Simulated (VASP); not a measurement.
Wanted: the native input for a VASP 6.6.1 run.

```
Task                   : single point
Functional             : r2SCAN
Potentials or basis    : VASP PAW PBE potentials, release 64 (Sn_d, Co)
Cutoff                 : 520 eV
k mesh                 : 10 × 10 × 10
Occupations            : gaussian, width 0.1 eV
Spin                   : no spin polarisation
Dipole correction      : no
Further INCAR settings : ALGO = Normal; EDIFF = 1e-06; NBANDS = 34
```

The system is CoSn3.

```xyz
4
Lattice="0.0000 3.4793 3.4793 3.4793 0.0000 3.4793 3.4793 3.4793 0.0000" Properties=species:S:1:pos:R:3 pbc="T T T"
Sn    1.7397    1.7397    1.7397
Sn    5.2190    5.2190    5.2190
Sn    3.4793    3.4793    3.4793
Co    0.0000    0.0000    0.0000
```

The input as run:

POSCAR

```
CoSn3
1.0
    0.0000000000      3.4793051165      3.4793051165
    3.4793051165      0.0000000000      3.4793051165
    3.4793051165      3.4793051165      0.0000000000
Sn Co
3 1
Direct
    0.2500000000      0.2500000000      0.2500000000
    0.7500000000      0.7500000000      0.7500000000
    0.5000000000      0.5000000000      0.5000000000
    0.0000000000      0.0000000000      0.0000000000
```

INCAR.step1

```
  ALGO = Normal
  EDIFF = 1E-4
  ENCUT = 520
  GGA = PE
  ISMEAR = 0
  LASPH = T
  LCHARG = F
  LREAL = F
  LWAVE = T
  NBANDS = 34
  NELM = 80
  PREC = Accurate
  SIGMA = 0.1
```

INCAR.step2

```
  ALGO = Normal
  EDIFF = 1E-6
  ENCUT = 520
  ISIF = 2
  ISMEAR = 0
  ISTART = 1
  LASPH = T
  LCHARG = F
  LMIXTAU = T
  LREAL = F
  LWAVE = F
  METAGGA = R2SCAN
  NBANDS = 34
  NELM = 80
  PREC = Accurate
  SIGMA = 0.1
```

KPOINTS

```
k-points
0
Gamma
  10 10 10
```

Potentials or basis: VASP PAW PBE potentials, release 64 (Sn_d, Co).

The run is started by

```bash
$ cat potpaw_PBE.64/Sn_d/POTCAR potpaw_PBE.64/Co/POTCAR > POTCAR
$ cp INCAR.step1 INCAR
$ mpirun -np 1 vasp_std > vasp.out
$ cp INCAR.step2 INCAR
$ mpirun -np 1 vasp_std > vasp.out
```

It gave:

| Property | Result |
| --- | --- |
| Pressure | 1.0 GPa |
| Band gap on the k mesh | zero (an odd number of electrons rules out a gap without spin polarisation) |

Caveat: the PAW data sets were made with another functional, which shifts forces and pressure a little; spin-orbit coupling is left out, which moves the levels of the heavy elements; the run has no spin polarisation.

It took 4.3 min on 1 thread of Intel(R) Xeon(R) 6975P-C (Granite Rapids) (shared host), peak memory 0.32 GiB.
